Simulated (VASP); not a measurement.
Wanted: the native input for a VASP 6.6.1 run.

```yaml
Task: electric field gradients
Functional: PBEsol
Potentials_or_basis: VASP PAW PBE potentials, release 64 (Ti_sv, B)
Cutoff: 420 eV
k_mesh: 14 × 14 × 11
Occupations: fermi-dirac, width 0.03 eV
Spin: no spin polarisation
Dipole_correction: no
Further_INCAR_settings: ALGO = Normal; EDIFF = 1e-08; NBANDS = 16
```

The structure of TiB2 lies in POSCAR:

```
TiB2
1.0
    2.9882580721      0.0000000000      0.0000000000
   -1.4941290361      2.5879074035      0.0000000000
    0.0000000000      0.0000000000      3.1847676243
Ti B
1 2
Direct
    0.0000000000      0.0000000000      0.0000000000
    0.3333333333      0.6666666667      0.5000000000
    0.6666666667      0.3333333333      0.5000000000
```

The input as run:

INCAR

```
SYSTEM = TiB2
PREC     = Accurate       ! precision mode
ENCUT    = 420            ! plane-wave cutoff, eV
EDIFF    = 1E-8           ! SCF threshold, eV
ISMEAR   = -1             ! smearing method
SIGMA    = 0.03           ! smearing width, eV
LREAL    = .FALSE.        ! projectors in reciprocal space
LASPH    = .TRUE.         ! aspherical terms in the spheres
NELM     = 120            ! most SCF steps
ALGO     = Normal         ! electronic algorithm
ISIF     = 2              ! what is computed and relaxed
LWAVE    = .FALSE.        ! write WAVECAR
LCHARG   = .FALSE.        ! write CHGCAR
GGA      = PS             ! functional
LEFG     = .TRUE.       
NBANDS   = 16             ! bands
GGA_COMPAT= .FALSE.
```

KPOINTS

```
Automatic mesh
0
G
  14 14 11
  0 0 0
```

Potentials or basis: VASP PAW PBE potentials, release 64 (Ti_sv, B).

The run is started by

```console
$ cat potpaw_PBE.64/Ti_sv/POTCAR potpaw_PBE.64/B/POTCAR > POTCAR
$ mpirun -np 1 vasp_std > vasp.out
```

It gave:

| Item | Value |
| --- | --- |
| Pressure | 5.9 GPa |
| Band gap on the k mesh | zero (bands 9 and 10 overlap by 0.67 eV) |
| Largest electric field gradient by atom | Ti +19.0; B +4.7 V/Å² |

Caveat: the stress differs along the axes, from 2 to 8 GPa; without QUAD_EFG the Cq values of the log hold for a quadrupole moment of 1 mb, not for the nuclei; the PAW data sets were made with another functional, which shifts forces and pressure a little.

Wall time 31 s on 1 thread of Intel(R) Xeon(R) Processor (Emerald Rapids), with other jobs on the host, peak memory 0.16 GiB.
